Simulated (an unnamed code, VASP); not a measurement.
# One calculation of CdS, two programs

File INCAR:

```
PREC     = Accurate       # precision mode
ENCUT    = 630            # plane-wave cutoff, eV
EDIFF    = 1E-6           # SCF threshold, eV
ISMEAR   = 0              # smearing method
SIGMA    = 0.01           # smearing width, eV
LREAL    = False          # projectors in reciprocal space
LASPH    = True           # aspherical terms in the spheres
NELM     = 120            # most SCF steps
ALGO     = Normal         # electronic algorithm
ISIF     = 2              # what is computed and relaxed
LWAVE    = False          # write WAVECAR
LCHARG   = False          # write CHGCAR
GGA      = PS             # functional
NBANDS   = 34             # bands
GGA_COMPAT= False
```

The input KPOINTS:

```
regular mesh
0
Gamma
  9 9 4
```

POSCAR

```
CdS
1.0
    4.1245340297      0.0000000000      0.0000000000
   -2.0622670149      3.5719512485      0.0000000000
    0.0000000000      0.0000000000      6.7092066191
Cd S
2 2
Direct
    0.3333333333      0.6666666667     -0.0615000000
    0.6666666667      0.3333333333      0.4385000000
    0.3333333333      0.6666666667      0.4385000000
    0.6666666667      0.3333333333      0.9385000000
```

Input for the unnamed code:

```yaml
crystal:
  lattice:
    - [4.1245340297, 0.0, 0.0]
    - [-2.0622670149, 3.5719512485, 0.0]
    - [0.0, 0.0, 6.7092066191]
  atoms:
    - { symbol: Cd, position: [0.3333333333, 0.6666666667, -0.0615] }
    - { symbol: Cd, position: [0.6666666667, 0.3333333333, 0.4385] }
    - { symbol: S, position: [0.3333333333, 0.6666666667, 0.4385] }
    - { symbol: S, position: [0.6666666667, 0.3333333333, 0.9385] }
basis:
  ecutwfc: 420
  xc_grid: 2
kpoints:
  mp_grid: { grid: [9, 9, 4] }
hamiltonian:
  xc: pbesol
  pseudopotentials: { kind: paw, paw: { folder: soft_1 } }
scf:
  occupations: { method: fixed }
output:
  forces: true
  stress: true
  eigenvalues: true
  polarization: {}
```

Change from the starting cell: polar distortion scaled by 0.00.

Alike in both runs: task single point; functional PBEsol; k mesh 9 × 9 × 4; no spin polarisation.

|  | VASP | unnamed code |
| --- | --- | --- |
| version | VASP 6.6.1 | unnamed code |
| potentials or method | VASP PAW PBE potentials, release 64 (Cd_sv_GW, S) | scalar-relativistic, plane waves, PAW |
| plane-wave cutoff (eV) | 630 | 420 |
| occupations | gaussian, width 0.01 eV | fixed |
| valence electrons in the cell | 52 | 52 |

```tsv
	VASP	unnamed code	unnamed code less VASP
gap on the k mesh at the Fermi level (eV)	1.35	1.35	+0.003
least direct gap on the mesh (eV)	1.35	1.35	+0.003
pressure (GPa)	3.9	4.0	+0.11
traceless stress, the component that is largest in VASP (GPa)	-6.80	-6.81	-0.013
```

VASP's potentials were made for PBE, not for PBEsol, and the unnamed code warns of the same on its side.

Run times:

- unnamed code: 3.5 s of wall time on 4 threads of an Intel Xeon 6975P-C (Granite Rapids), started by `dft run input.yaml --threads 4 --pin off --max-ram 10240MiB --backend cpu --events-out ev --progress --plain --runs-dir out`.

Each time is that of a single run on a host shared with other jobs, which can slow it. A run may also have computed things that aren't shown. The unnamed code was a development build. These times show the scale of the cost.
